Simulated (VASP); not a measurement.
A run of VASP 6.6.1 is set up as follows.

The input INCAR:

```
SYSTEM = CsPbCl3
  PREC = Accurate
  ENCUT = 500
  EDIFF = 1E-6
  ISMEAR = 0
  SIGMA = 0.02
  LREAL = .FALSE.
  LASPH = .TRUE.
  NELM = 120
  ALGO = Normal
  ISIF = 2
  LWAVE = .FALSE.
  LCHARG = .FALSE.
  GGA = PE
  NBANDS = 30
  GGA_COMPAT = .FALSE.
```

File KPOINTS:

```
Automatic mesh
0
G
  2 2 2
  0 0 0
```

File POSCAR:

```
CsPbCl3
1.0
    5.6050000000      0.0000000000      0.0000000000
    0.0000000000      5.6050000000      0.0000000000
    0.0000000000      0.0000000000      5.6050000000
Cs Pb Cl
1 1 3
Direct
    0.0000000000      0.0000000000      0.0000000000
    0.5000000000      0.5000000000      0.5000000000
    0.5000000000      0.5000000000      0.0000000000
    0.0000000000      0.5000000000      0.5000000000
    0.5000000000      0.0000000000      0.5000000000
```

Potentials or basis: VASP PAW PBE potentials, release 64 (Cs_sv, Pb_d, Cl).

Launch:

```bash
$ cat potpaw_PBE.64/Cs_sv/POTCAR potpaw_PBE.64/Pb_d/POTCAR potpaw_PBE.64/Cl/POTCAR > POTCAR
$ mpirun -np 1 vasp_std > vasp.out
```

**Question.** What does it give for the pressure?

**Answer.** 3.0 GPa.

**Question.** What does it give for the band gap on the k mesh?

**Answer.** 1.88 eV.

Caveat: the k points lie up to 0.56 Å⁻¹ apart; spin-orbit coupling is left out, which moves the levels of the heavy elements. As with any semilocal functional, this PBE gap is likely too small.

Run time: the PBE single point behind this (5 atoms in its input) needed 24 s on one MPI rank of Intel Xeon 8481C. The host was shared with other jobs, which can slow a run.
